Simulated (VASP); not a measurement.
# Mg2C (P-3m1) in VASP: notebook

Runs on Mg2C. Level: PBE+D3(BJ). Tasks: single point, relaxation of cell and atoms.

All numbers are computed with VASP 6.6.1; they aren't measurements. Logs are shortened: lines on timing, memory, paths and dates and some standing lists are left out, and cuts for length are marked.

## 1. The cell of the first run

It takes space group P-3m1 (No. 164, trigonal). The conventional cell has a = 2.795 Å, b = 2.795 Å, c = 5.355 Å, α = 90.00°, β = 90.00°, γ = 120.00°. Within 2.8 Å of Mg (site symmetry 3m) lie 3 C at 1.93 Å and 9 Mg at 2.66 to 2.80 Å. C (site symmetry -3m) has 6 Mg at 1.93 Å within 2.6 Å.

## 2. Single point, PBE+D3(BJ)

Contents of INCAR:

```
PREC = Accurate ; ENCUT = 600
EDIFF = 1E-6 ; ISMEAR = 0
SIGMA = 0.1 ; LREAL = False
LASPH = True ; NELM = 120
ALGO = Normal ; ISIF = 2
LWAVE = False ; LCHARG = False
GGA = PE ; IVDW = 12
NBANDS = 11 ; GGA_COMPAT = False
```

Contents of KPOINTS:

```
Automatic mesh
0
Gamma
  6 6 4
```

Contents of POSCAR:

```
Mg2C
1.0
    2.7952542400      0.0000000000      0.0000000000
   -1.3976271200      2.4207611800      0.0000000000
    0.0000000000      0.0000000000      5.3548305100
Mg C
2 1
Direct
    0.3333333300      0.6666666700      0.8025305800
    0.6666666700      0.3333333300      0.1974694200
    0.0000000000      0.0000000000      0.0000000000
```

Potentials or basis: VASP PAW PBE potentials, release 64 (Mg, C).

Command:

```
> cat potpaw_PBE.64/Mg/POTCAR potpaw_PBE.64/C/POTCAR > POTCAR
> mpirun -np 1 vasp_std > vasp.out
```

OUTCAR:

```text
PREC = Accurate
   ENCUT = 600
   EDIFF = 1E-6
   ISMEAR = 0
   LREAL = False
   LASPH = True
   NELM = 120
   ISIF = 2
   GGA = PE
   IVDW = 12
 IVDW          = 12

 ion  position               nearest neighbor table
   1  0.333  0.667  0.803-   3 1.93   3 1.93   3 1.93   2 2.66   2 2.66   2 2.66   2 3.62   2 3.62
                             2 3.62
   2  0.667  0.333  0.197-   3 1.93   3 1.93   3 1.93   1 2.66   1 2.66   1 2.66   1 3.62   1 3.62
                             1 3.62
   3  0.000  0.000  0.000-   1 1.93   2 1.93   1 1.93   2 1.93   2 1.93   1 1.93

  LATTYP: Found a hexagonal cell.
 ALAT       =     2.7952542400
 C/A-ratio  =     1.9156863921

  Lattice vectors:

 A1 = (   2.7952542400,   0.0000000000,   0.0000000000)
 A2 = (  -1.3976271200,   2.4207611800,   0.0000000000)
 A3 = (   0.0000000000,   0.0000000000,   5.3548305100)

Analysis of symmetry for initial positions (statically):
=====================================================================
 Subroutine PRICEL returns:
 Original cell was already a primitive cell.

 Routine SETGRP: Setting up the symmetry group for a
 hexagonal supercell.

 Subroutine GETGRP returns: Found 12 space group operations
 (whereof 12 operations were pure point group operations)
 out of a pool of 24 trial point group operations.

The static configuration has the point symmetry D_3d.

Analysis of symmetry for dynamics (positions and initial velocities):
=====================================================================
 Subroutine PRICEL returns:
 Original cell was already a primitive cell.

 Routine SETGRP: Setting up the symmetry group for a
 hexagonal supercell.

 Subroutine GETGRP returns: Found 12 space group operations
 (whereof 12 operations were pure point group operations)
 out of a pool of 24 trial point group operations.

The dynamic configuration has the point symmetry D_3d.

 Subroutine INISYM returns: Found 12 space group operations
 (whereof 12 operations are pure point group operations),
 and found     1 'primitive' translations

----------------------------------------------------------------------------------------

                                     Primitive cell

  volume of cell :      36.2342

  direct lattice vectors                    reciprocal lattice vectors
     2.795254240  0.000000000  0.000000000     0.357749211  0.206546604  0.000000000
    -1.397627120  2.420761180  0.000000000     0.000000000  0.413093207  0.000000000
     0.000000000  0.000000000  5.354830510     0.000000000  0.000000000  0.186747274

  length of vectors
     2.795254240  2.795254238  5.354830510     0.413093207  0.413093207  0.186747274

  position of ions in fractional coordinates (direct lattice)
     0.333333330  0.666666670  0.802530580
     0.666666670  0.333333330  0.197469420
     0.000000000  0.000000000  0.000000000

  ion indices of the primitive-cell ions
   primitive index   ion index
                 1           1
                 2           2
                 3           3

----------------------------------------------------------------------------------------

 KPOINTS: Automatic mesh

Automatic generation of k-mesh.
 Grid dimensions read from file:
 generate k-points for:    6    6    4

 Generating k-lattice:

  Cartesian coordinates                     Fractional coordinates (reciprocal lattice)
     0.059624869  0.034424434  0.000000000     0.166666667 -0.000000000  0.000000000
     0.000000000  0.068848868  0.000000000     0.000000000  0.166666667  0.000000000
     0.000000000  0.000000000  0.046686818     0.000000000  0.000000000  0.250000000

  Length of vectors
     0.068848868  0.068848868  0.046686818

  Shift w.r.t. Gamma in fractional coordinates (k-lattice)
     0.000000000  0.000000000  0.000000000

 Subroutine IBZKPT returns following result:
 ===========================================

 Found     24 irreducible k-points:

 Following reciprocal coordinates:
            Coordinates               Weight
  0.000000  0.000000  0.000000      1.000000
  0.166667  0.000000  0.000000      6.000000
  0.333333  0.000000  0.000000      6.000000
  0.500000  0.000000  0.000000      3.000000
  0.166667  0.166667  0.000000      6.000000
  0.333333  0.166667  0.000000     12.000000
[... 16 lines left out ...]
  0.333333  0.166667  0.500000     12.000000
  0.333333  0.333333  0.500000      2.000000
   k-points           NKPTS =     24   k-points in BZ     NKDIM =     24   number of bands    NBANDS=     11
   number of dos      NEDOS =    301   number of ions     NIONS =      3
   total plane-waves  NPLWV =  27648
   dimension x,y,z NGX =    24 NGY =   24 NGZ =   48
   dimension x,y,z NGXF=    48 NGYF=   48 NGZF=   96
   ions per type =               2   1
   NGX,Y,Z   is equivalent  to a cutoff of  14.27, 14.27, 14.90 a.u.
   NGXF,Y,Z  is equivalent  to a cutoff of  28.55, 28.55, 29.80 a.u.
 SYSTEM =  unknown system
   PREC   = accura    normal or accurate (medium, high low for compatibility)
   ISTART =      0    job   : 0-new  1-cont  2-samecut
   ICHARG =      2    charge: 1-file 2-atom 10-const
   ISPIN  =      1    spin polarized calculation?
   LNONCOLLINEAR =      F non collinear calculations
   LSORBIT =      F    spin-orbit coupling
   LASPH  =      T    aspherical Exc in radial PAW
   ENCUT  =  600.0 eV  44.10 Ry    6.64 a.u.   5.58  5.58 10.69*2*pi/ulx,y,z
   NELM   =    120;   NELMIN=  2; NELMDL= -5     # of ELM steps
   EDIFF  = 0.1E-05   stopping-criterion for ELM
   LREAL  =      F    real-space projection
   EDIFFG = 0.1E-04   stopping-criterion for IOM
   NSW    =      0    number of steps for IOM
   IBRION =     -1    ionic relax: 0-MD 1-quasi-New 2-CG
   NFREE  =      0    steps in history (QN), initial steepest desc. (CG)
   ISIF   =      2    stress and relaxation
   ISYM   =      2    0-nonsym 1-usesym 2-fastsym
   POTIM  = 0.5000    time-step for ionic-motion
   TEBEG  =    0.0;   TEEND  =   0.0 temperature during run
   PSTRESS=    0.0 pullay stress
   NELECT =       8.0000    total number of electrons
   NUPDOWN=      -1.0000    fix difference up-down
   EMIN   =  10.00;   EMAX   =-10.00  energy-range for DOS
   EFERMI =   0.00;   METHOD = LEGACY
   ISMEAR =     0;   SIGMA  =   0.10  broadening in eV -4-tet -1-fermi 0-gaus
   EFERMI_NEDOS =   21; number of points for ismear=-14 and -15
   IALGO  =     38    algorithm
   IMIX   =      4    mixing-type and parameters
     AMIX     =   0.40;   BMIX     =  1.00
     AMIX_MAG =   1.60;   BMIX_MAG =  1.00
  volume/ion in A,a.u.               =      12.08        81.51
  Fermi-wavevector in a.u.,A,eV,Ry     =   0.989461  1.869809 13.320542  0.979032
  Thomas-Fermi vector in A             =   2.121061
   LORBIT       =      0    0 simple, 1 ext, 2 COOP (PROOUT), +10 PAW based schemes
   GGA     = PE    functional components
   LHFCALC =     F    Hartree Fock is set to
   AEXX    =    0.0000 exact exchange contribution
   IVDW    =    12    specifies the selected vdW correction
   LEPSILON=     F    determine dielectric tensor
   LRPA    =     F    only Hartree local field effects (RPA)
 non-spin polarized calculation
 Gauss-broadening in eV      SIGMA  =   0.10
  energy-cutoff  :      600.00
  volume of cell :       36.23
 maximum number of plane-waves:      1226
 NGX is ok and might be reduce to    24

 number of electron       8.0000000 magnetization

 Free energy of the ion-electron system (eV)
  ---------------------------------------------------
  ext. energy  EPLUGINS =         0.00000000
  ---------------------------------------------------
  free energy    TOTEN  =        -7.68545263 eV

  energy without entropy =       -7.67989789  energy(sigma->0) =       -7.68267526

 E-fermi :   4.8251     XC(G=0): -10.0927

 val. band max:        4.7310810601   @ k =   0.1667   0.0000   0.5000
 cond. band min:       4.8447817671   @ k =   0.5000   0.0000   0.0000
 fundamental gap:      0.1137007071
 Fermi energy:         4.8251173062

 k-point     1 :       0.0000    0.0000    0.0000
  band No.  band energies     occupation
      1      -8.2377      2.00000
      2      -0.4782      2.00000
      3       0.8967      2.00000
      4       6.3391      0.00000
      5       6.3391      0.00000
      6      10.7093      0.00000
      7      15.1983      0.00000
      8      16.4055      0.00000
      9      18.6931      0.00000
     10      18.6931      0.00000
     11      19.9153      0.00000

 k-point     2 :       0.1667    0.0000    0.0000
  band No.  band energies     occupation
      1      -7.6950      2.00000
      2       0.0859      2.00000
      3       1.5192      2.00000
      4       4.5306      1.99997
      5       5.8980      0.00000
      6      10.6390      0.00000
      7      15.0035      0.00000
      8      15.6607      0.00000
      9      16.5167      0.00000
     10      19.1601      0.00000
     11      19.5229      0.00000

 k-point     3 :       0.3333    0.0000    0.0000
  band No.  band energies     occupation
      1      -6.2169      2.00000
      2       1.0266      2.00000
      3       1.6246      2.00000
      4       3.5645      2.00000
      5       5.1618      0.00000
      6       9.3533      0.00000
      7      11.4911      0.00000
      8      13.5337      0.00000
      9      15.9941      0.00000
     10      18.1643      0.00000
     11      18.6905      0.00000

 k-point     4 :       0.5000    0.0000    0.0000
  band No.  band energies     occupation
      1      -4.9230      2.00000
      2      -0.8772      2.00000
      3       2.6266      2.00000
      4       4.8448      0.78094
      5       6.4781      0.00000
      6       6.8540      0.00000
      7       8.4674      0.00000
      8      14.1957      0.00000
      9      14.5829      0.00000
     10      18.0955      0.00000
     11      18.9052      0.00000

 k-point     5 :       0.1667    0.1667    0.0000
  band No.  band energies     occupation
      1      -6.6768      2.00000
      2       1.0884      2.00000
      3       2.2118      2.00000
      4       3.1150      2.00000
      5       4.5773      1.99954
      6      10.1302      0.00000
      7      14.0666      0.00000
      8      14.1423      0.00000
      9      15.5737      0.00000
     10      16.0407      0.00000
     11      18.5738      0.00000
[... 211 lines left out ...]
 k-point    21 :       0.5000    0.0000    0.5000
  band No.  band energies     occupation
      1      -4.8979      2.00000
      2      -0.7997      2.00000
      3       2.1483      2.00000
      4       4.8481      0.74507
      5       5.4791      0.00000
      6       8.4106      0.00000
      7      11.4620      0.00000
      8      12.1235      0.00000
      9      12.3167      0.00000
     10      17.1545      0.00000
     11      18.0172      0.00000

 k-point    22 :       0.1667    0.1667    0.5000
  band No.  band energies     occupation
      1      -6.6194      2.00000
      2      -0.0467      2.00000
      3       2.4818      2.00000
      4       4.5558      1.99986
      5       5.4165      0.00000
      6       8.3865      0.00000
      7      12.1093      0.00000
      8      13.8092      0.00000
      9      16.1378      0.00000
     10      17.4095      0.00000
     11      19.7946      0.00000

 k-point    23 :       0.3333    0.1667    0.5000
  band No.  band energies     occupation
      1      -5.0573      2.00000
      2       0.1231      2.00000
      3       1.8739      2.00000
      4       3.2807      2.00000
      5       6.0787      0.00000
      6       9.0313      0.00000
      7      10.9571      0.00000
      8      12.2787      0.00000
      9      13.8847      0.00000
     10      14.7579      0.00000
     11      19.0304      0.00000

 k-point    24 :       0.3333    0.3333    0.5000
  band No.  band energies     occupation
      1      -4.3510      2.00000
      2       0.8039      2.00000
      3       0.8039      2.00000
      4       2.6961      2.00000
      5       7.6407      0.00000
      6       7.6407      0.00000
      7      10.4871      0.00000
      8      13.0097      0.00000
      9      13.7931      0.00000
     10      13.7931      0.00000
     11      17.7316      0.00000

------------------------ aborting loop because EDIFF is reached ----------------------------------------

 Edisp (eV)   -1.02196

 E8    (eV) :    -0.4228

  FORCE on cell =-STRESS in cart. coord.  units (eV):
  Direction    XX          YY          ZZ          XY          YZ          ZX
  --------------------------------------------------------------------------------------
  -------------------------------------------------------------------------------------
  Total      15.06547    15.06547     8.67656     0.00000     0.00000     0.00000
  in kB     666.15332   666.15332   383.65346     0.00000     0.00000     0.00000
  external pressure =      571.99 kB  Pullay stress =        0.00 kB

 VOLUME and BASIS-vectors are now :
 -----------------------------------------------------------------------------
  energy-cutoff  :      600.00
  volume of cell :       36.23
      direct lattice vectors                 reciprocal lattice vectors
     2.795254240  0.000000000  0.000000000     0.357749211  0.206546604  0.000000000
    -1.397627120  2.420761180  0.000000000     0.000000000  0.413093207  0.000000000
     0.000000000  0.000000000  5.354830510     0.000000000  0.000000000  0.186747274

 POSITION                                       TOTAL-FORCE (eV/Angst)
 -----------------------------------------------------------------------------------
     -0.00000      1.61384      4.29742        -0.000000     -0.000000     -4.529139
      1.39763      0.80692      1.05742         0.000000      0.000000      4.529139
      0.00000      0.00000      0.00000         0.000000      0.000000      0.000000
 -----------------------------------------------------------------------------------
    total drift:                               -0.000000     -0.000000     -0.000000

  FREE ENERGIE OF THE ION-ELECTRON SYSTEM (eV)
  ---------------------------------------------------
  free  energy   TOTEN  =        -8.7074146899 eV

  energy  without entropy=       -8.7018599486  energy(sigma->0) =       -8.70463732
```

It took 12 s on 1 thread of Intel Xeon 8481C, shared host; peak memory 0.18 GiB.

What came out:

```yaml
Free_energy: -8.7074 eV
Pressure: 57.2 GPa
Largest_force: 4.529 eV/Å
Band_gap_on_the_k_mesh: zero (bands 4 and 5 overlap by 1.76 eV)
Dispersion_energy_per_atom: -0.341 eV
```

Forces in eV/Å, atoms in the order of the input:
```
Mg   0.000  0.000 -4.529
Mg   0.000  0.000  4.529
C    0.000  0.000  0.000
```

Caveat: the k points lie up to 0.43 Å⁻¹ apart, too coarse for converged energies and pressures of a metal; forces of over 1 eV/Å act on the atoms, so gaps and moduli don't describe the material at rest.

## 3. Relaxation of cell and atoms, PBE+D3(BJ)

Contents of INCAR:

```
ALGO     = Normal         # electronic algorithm
EDIFF    = 1E-7           # SCF threshold, eV
EDIFFG   = -0.04          # ionic threshold
ENCUT    = 600            # plane-wave cutoff, eV
GGA      = PE             # functional
GGA_COMPAT= False        
IBRION   = 2              # ionic algorithm
ISIF     = 3              # what is computed and relaxed
ISMEAR   = 0              # smearing method
IVDW     = 12             # dispersion correction
LASPH    = True           # aspherical terms in the spheres
LCHARG   = False          # write CHGCAR
LREAL    = False          # projectors in reciprocal space
LWAVE    = False          # write WAVECAR
NELM     = 120            # most SCF steps
NELMIN   = 4            
NSW      = 90             # ionic steps
PREC     = Accurate       # precision mode
SIGMA    = 0.1            # smearing width, eV
```

Contents of KPOINTS:

```
k-points
0
Gamma
  6 6 4
```

POSCAR is that of step 2.

Potentials or basis: VASP PAW PBE potentials, release 64 (Mg, C).

Command:

```
> cat potpaw_PBE.64/Mg/POTCAR potpaw_PBE.64/C/POTCAR > POTCAR
> mpirun -np 1 vasp_std > vasp.out
```

It took 1.9 min on 1 thread of Intel Xeon (Emerald Rapids), shared host; peak memory 0.19 GiB.

Results (log left out):

- Free energy: -11.4097 eV
- Relaxed volume: 16.13 Å³/atom
- Relaxed cell: a = 3.452 Å, b = 3.452 Å, c = 4.689 Å, α = 90.00°, β = 90.00°, γ = 120.00°
- Space group after relaxing (to 0.1 Å): P-3m1 (No. 164)
- Energy gained by relaxing: 900.8 meV/atom
- Ionic steps: 16
- Pressure after relaxing: 0.0 GPa
- Largest force after relaxing: 0.013 eV/Å
- Band gap on the k mesh: zero (bands 4 and 5 overlap by 0.78 eV)
- Dispersion energy per atom: -0.253 eV

Forces in eV/Å, atoms in the order of the input:
```
Mg   0.000  0.000 -0.013
Mg   0.000  0.000  0.013
C    0.000  0.000  0.000
```

Stress tensor (GPa, compression positive):
```
 0.07  0.00  0.00
 0.00  0.07  0.00
 0.00  0.00 -0.10
```

The path:
| step | energy change (eV) | largest force (eV/Å) | pressure (GPa) | volume (Å³) |
| --- | --- | --- | --- | --- |
| 1 | 0.0000 | 4.5292 | 57.20 | 36.23 |
| 2 | -1.3603 | 1.5807 | -12.90 | 63.72 |
| 3 | -2.2732 | 0.5312 | -0.38 | 49.42 |
| 4 | -2.2737 | 0.4870 | 0.14 | 49.13 |
| 5 | -2.4007 | 0.4417 | 0.01 | 49.45 |
| 6 | -2.6548 | 0.2453 | -0.58 | 49.86 |
| 7 | -2.3217 | 0.8919 | -3.53 | 47.98 |
| 8 | -2.6830 | 0.3435 | -1.83 | 49.81 |
| 9 | -2.6442 | 0.0299 | -2.75 | 49.32 |
| 10 | -2.6914 | 0.1245 | -2.24 | 49.71 |
| 11 | -2.6910 | 0.2467 | -2.13 | 49.75 |
| 12 | -2.6920 | 0.2035 | -2.18 | 49.74 |
| 13 | -2.6844 | 0.3872 | 2.74 | 47.09 |
| 14 | -2.7018 | 0.0511 | -0.23 | 48.59 |
| 15 | -2.7018 | 0.0564 | -0.19 | 48.57 |
| 16 | -2.7023 | 0.0132 | 0.02 | 48.39 |

Final structure:
```yaml
crystal:
  lattice:
    - [3.45204, 0.00000, 0.00000]
    - [-1.72602, 2.98956, 0.00000]
    - [0.00000, 0.00000, 4.68890]
  atoms:
    - { symbol: Mg, position: [0.33333, 0.66667, 0.79417] }
    - { symbol: Mg, position: [0.66667, 0.33333, 0.20583] }
    - { symbol: C, position: [0.00000, 0.00000, 0.00000] }
```

Levels at points of the mesh, in eV from the Fermi level:
```
           k point  band 1  band 2  band 3  band 4  band 5  band 6  band 7  band 8
(0.00, 0.00, 0.00)  -10.74   -2.44   -2.28    0.27    0.27    5.86    7.90    8.45
(0.50, 0.00, 0.00)   -9.06   -4.52   -0.82   -0.69    1.37    1.76    4.21    6.56
(0.00, 0.00, 0.50)  -10.50   -5.12    0.31    0.31    2.13    4.42    8.17    9.11
(0.50, 0.00, 0.50)   -8.96   -4.09   -2.18   -0.61   -0.32    4.00    5.11    7.25
```

Caveat: the k points lie up to 0.35 Å⁻¹ apart in the final cell, too coarse for converged energies and pressures of a metal; the volume moved by over 15 % at a fixed basis, so the end points are rough.

The gap in the log of VASP goes by the Fermi energy; the results here count the filled bands.